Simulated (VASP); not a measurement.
# S (P6_3/mmc) in VASP: a series of runs, part 2 of 2

VASP 6.6.1.

## 3. Single point, PBEsol (6.88 Å³/atom)

POSCAR

```
S
1.0
    2.2709562048      0.0000000000      0.0000000000
   -1.1354781024      1.9667057642      0.0000000000
    0.0000000000      0.0000000000      3.0807165658
S
2
Direct
    0.3333333333      0.6666666667      0.2500000000
    0.6666666667      0.3333333333      0.7500000000
```

INCAR.step1

```
PREC = Accurate
ENCUT = 400
EDIFF = 1E-6
ISMEAR = -1
SIGMA = 0.05
LREAL = False
LASPH = True
NELM = 120
ALGO = Normal
ISIF = 2
LWAVE = False
LCHARG = True
GGA = PS
NBANDS = 13
GGA_COMPAT = False
NEDOS = 2001
LORBIT = 11
```

KPOINTS.step1

```
regular mesh
0
Gamma
  15 15 8
```

INCAR.step2

```
PREC = Accurate
ENCUT = 400
EDIFF = 1E-6
ISMEAR = -5
SIGMA = 0.05
LREAL = False
LASPH = True
NELM = 120
ALGO = Normal
ISIF = 2
LWAVE = False
LCHARG = False
GGA = PS
LORBIT = 11
NBANDS = 13
NEDOS = 2001
ICHARG = 11
GGA_COMPAT = False
```

KPOINTS.step2

```
regular mesh
0
Gamma
  23 23 12
```

Potentials or basis: VASP PAW PBE potentials, release 64 (S).

Run with:

```sh
$ cat potpaw_PBE.64/S/POTCAR > POTCAR
$ cp INCAR.step1 INCAR
$ cp KPOINTS.step1 KPOINTS
$ mpirun -np 1 vasp_std > vasp.out
$ cp INCAR.step2 INCAR
$ cp KPOINTS.step2 KPOINTS
$ mpirun -np 1 vasp_std > vasp.out
```

OUTCAR:

```text
PREC = Accurate
   ENCUT = 400
   EDIFF = 1E-6
   ISMEAR = -5
   LREAL = False
   LASPH = True
   NELM = 120
   ISIF = 2
   GGA = PS
   LORBIT = 11
   ICHARG = 11

 ion  position               nearest neighbor table
   1  0.333  0.667  0.250-   2 2.02   2 2.02   2 2.02   2 2.02   2 2.02   2 2.02
   2  0.667  0.333  0.750-   1 2.02   1 2.02   1 2.02   1 2.02   1 2.02   1 2.02

  LATTYP: Found a hexagonal cell.
 ALAT       =     2.2709562048
 C/A-ratio  =     1.3565724250

  Lattice vectors:

 A1 = (   2.2709562048,   0.0000000000,   0.0000000000)
 A2 = (  -1.1354781024,   1.9667057642,   0.0000000000)
 A3 = (   0.0000000000,   0.0000000000,   3.0807165658)

Analysis of symmetry for initial positions (statically):
=====================================================================
 Subroutine PRICEL returns:
 Original cell was already a primitive cell.

 Routine SETGRP: Setting up the symmetry group for a
 hexagonal supercell.

 Subroutine GETGRP returns: Found 24 space group operations
 (whereof 12 operations were pure point group operations)
 out of a pool of 24 trial point group operations.

The static configuration has the point symmetry D_3d.
 The point group associated with its full space group is D_6h.

Analysis of symmetry for dynamics (positions and initial velocities):
=====================================================================
 Subroutine PRICEL returns:
 Original cell was already a primitive cell.

 Routine SETGRP: Setting up the symmetry group for a
 hexagonal supercell.

 Subroutine GETGRP returns: Found 24 space group operations
 (whereof 12 operations were pure point group operations)
 out of a pool of 24 trial point group operations.

The dynamic configuration has the point symmetry D_3d.
 The point group associated with its full space group is D_6h.

 Subroutine INISYM returns: Found 24 space group operations
 (whereof 12 operations are pure point group operations),
 and found     1 'primitive' translations

----------------------------------------------------------------------------------------

                                     Primitive cell

  volume of cell :      13.7594

  direct lattice vectors                    reciprocal lattice vectors
     2.270956205  0.000000000  0.000000000     0.440343146  0.254232234  0.000000000
    -1.135478102  1.966705764  0.000000000     0.000000000  0.508464468  0.000000000
     0.000000000  0.000000000  3.080716566     0.000000000  0.000000000  0.324599806

  length of vectors
     2.270956205  2.270956205  3.080716566     0.508464468  0.508464468  0.324599806

  position of ions in fractional coordinates (direct lattice)
     0.333333333  0.666666667  0.250000000
     0.666666667  0.333333333  0.750000000

  ion indices of the primitive-cell ions
   primitive index   ion index
                 1           1
                 2           2

----------------------------------------------------------------------------------------

 KPOINTS: regular mesh

Automatic generation of k-mesh.
 Grid dimensions read from file:
 generate k-points for:   23   23   12

 Generating k-lattice:

  Cartesian coordinates                     Fractional coordinates (reciprocal lattice)
     0.019145354  0.011053575  0.000000000     0.043478261  0.000000000  0.000000000
[... 46 lines left out ...]
   dimension x,y,z NGX =    16 NGY =   16 NGZ =   20
   dimension x,y,z NGXF=    32 NGYF=   32 NGZF=   40
   ions per type =               2
   NGX,Y,Z   is equivalent  to a cutoff of  11.71, 11.71, 10.79 a.u.
   NGXF,Y,Z  is equivalent  to a cutoff of  23.43, 23.43, 21.59 a.u.
 SYSTEM =  unknown system
   PREC   = accura    normal or accurate (medium, high low for compatibility)
   ISTART =      0    job   : 0-new  1-cont  2-samecut
   ICHARG =     11    charge: 1-file 2-atom 10-const
   ISPIN  =      1    spin polarized calculation?
   LNONCOLLINEAR =      F non collinear calculations
   LSORBIT =      F    spin-orbit coupling
   LASPH  =      T    aspherical Exc in radial PAW
   ENCUT  =  400.0 eV  29.40 Ry    5.42 a.u.   3.70  3.70  5.02*2*pi/ulx,y,z
   NELM   =    120;   NELMIN=  2; NELMDL=  0     # of ELM steps
   EDIFF  = 0.1E-05   stopping-criterion for ELM
   LREAL  =      F    real-space projection
   EDIFFG = 0.1E-04   stopping-criterion for IOM
   NSW    =      0    number of steps for IOM
   IBRION =     -1    ionic relax: 0-MD 1-quasi-New 2-CG
   NFREE  =      0    steps in history (QN), initial steepest desc. (CG)
   ISIF   =      2    stress and relaxation
   ISYM   =      2    0-nonsym 1-usesym 2-fastsym
   POTIM  = 0.5000    time-step for ionic-motion
   TEBEG  =    0.0;   TEEND  =   0.0 temperature during run
   PSTRESS=    0.0 pullay stress
   NELECT =      12.0000    total number of electrons
   NUPDOWN=      -1.0000    fix difference up-down
   EMIN   =  10.00;   EMAX   =-10.00  energy-range for DOS
   EFERMI =   0.00;   METHOD = LEGACY
   ISMEAR =    -5;   SIGMA  =   0.05  broadening in eV -4-tet -1-fermi 0-gaus
   EFERMI_NEDOS =   21; number of points for ismear=-14 and -15
   IALGO  =     38    algorithm
   IMIX   =      4    mixing-type and parameters
     AMIX     =   0.40;   BMIX     =  1.00
     AMIX_MAG =   1.60;   BMIX_MAG =  1.00
  volume/ion in A,a.u.               =       6.88        46.43
  Fermi-wavevector in a.u.,A,eV,Ry     =   1.564115  2.955748 33.286041  2.446455
  Thomas-Fermi vector in A             =   2.666786
   LORBIT       =     11    0 simple, 1 ext, 2 COOP (PROOUT), +10 PAW based schemes
   GGA     = PS    functional components
   LHFCALC =     F    Hartree Fock is set to
   AEXX    =    0.0000 exact exchange contribution
   IVDW    =     0    specifies the selected vdW correction
   LEPSILON=     F    determine dielectric tensor
   LRPA    =     F    only Hartree local field effects (RPA)
 non-spin polarized calculation
 Fermi weights with tetrahedron method with Bloechl corrections
  energy-cutoff  :      400.00
  volume of cell :       13.76
 maximum number of plane-waves:       262
 NGX is ok and might be reduce to    16

 number of electron      12.0000000 magnetization

 Free energy of the ion-electron system (eV)
  ---------------------------------------------------
  ext. energy  EPLUGINS =         0.00000000
  ---------------------------------------------------
  free energy    TOTEN  =         2.09575157 eV

  energy without entropy =        2.09575157  energy(sigma->0) =        2.09575157

 E-fermi :  24.9012     XC(G=0): -15.4242

 val. band max:       25.2822498457   @ k =   0.4348   0.0000   0.3333
 cond. band min:      24.4420314562   @ k =   0.3043   0.3043   0.0000
 fundamental gap:     -0.8402183894
 Fermi energy:        24.9012073781

 k-point     1 :       0.0000    0.0000    0.0000
  band No.  band energies     occupation
      1      -4.9485      2.00000
      2       8.2949      2.00000
      3      10.9138      2.00000
      4      25.6838     -0.57396
      5      25.6838      0.00000
      6      29.3171      0.00000
      7      29.3171      0.00000
      8      33.9679      0.00000
      9      37.3077      0.00000
     10      38.8608      0.00000
     11      38.8653      0.00000
     12      39.1303      0.00000
     13      39.1981      0.00000
[... 354 lines left out ...]
  band No.  band energies     occupation
      1      -4.1289      2.00000
      2       9.0470      2.00000
      3      11.7022      2.00000
      4      20.4873      2.00000
      5      21.7296      2.00000
      6      29.8783      0.00000
      7      31.1307      0.00000
      8      32.1379      0.00000
      9      34.6853      0.00000
     10      34.7002      0.00000
     11      35.9809      0.00000
     12      39.9610      0.00000
     13      42.8922      0.00000

 [... further k-points ...]
[... 5 lines left out ...]
  --------------------------------------------------------------------------------------
  -------------------------------------------------------------------------------------
  Total       28.0561861     28.0561861     29.0961983      0.0000000     -0.0000000      0.0000000
  in kB     3266.9261905   3266.9261904   3388.0275810      0.0000000     -0.0000000      0.0000000
  external PRESSURE =    3307.2933206 kB  Pullay stress =       0.0000000 kB

 VOLUME and BASIS-vectors are now :
 -----------------------------------------------------------------------------
  energy-cutoff  :      400.00
  volume of cell :       13.76
      direct lattice vectors                 reciprocal lattice vectors
     2.270956205  0.000000000  0.000000000     0.440343146  0.254232234  0.000000000
    -1.135478102  1.966705764  0.000000000     0.000000000  0.508464468  0.000000000
     0.000000000  0.000000000  3.080716566     0.000000000  0.000000000  0.324599806

 POSITION                                       TOTAL-FORCE (eV/Angst)
 -----------------------------------------------------------------------------------
     -0.00000      1.31114      0.77018         0.000000      0.000000     -0.000000
      1.13548      0.65557      2.31054        -0.000000      0.000000      0.000000
 -----------------------------------------------------------------------------------
    total drift:                               -0.000000      0.000000     -0.000000

  FREE ENERGIE OF THE ION-ELECTRON SYSTEM (eV)
  ---------------------------------------------------
  free  energy   TOTEN  =         2.0957515685 eV

  energy  without entropy=        2.0957515685  energy(sigma->0) =        2.09575157

 total charge

# of ion       s       p       d       tot
------------------------------------------
    1        1.408   2.445   0.000   3.853
    2        1.408   2.445   0.000   3.853
--------------------------------------------------
tot          2.816   4.890   0.000   7.706
```

Run time: 26 s. Hardware: 1 thread of Intel Xeon (Emerald Rapids), shared host; peak memory 0.15 GiB.

What came out:

```yaml
Valence_electrons_inside_the_program's_atomic_spheres: S 3.85
```

Levels at points of the mesh, in eV from the Fermi level:
| k point | band 4 | band 5 | band 6 | band 7 | band 8 | band 9 |
| --- | --- | --- | --- | --- | --- | --- |
| (0.00, 0.00, 0.00) | 0.78 | 0.78 | 4.42 | 4.42 | 9.07 | 12.41 |
| (0.00, 0.00, 0.50) | 1.65 | 3.78 | 3.78 | 3.78 | 3.78 | 8.54 |

Caveat: the PAW data sets were made with another functional, which shifts forces and pressure a little.
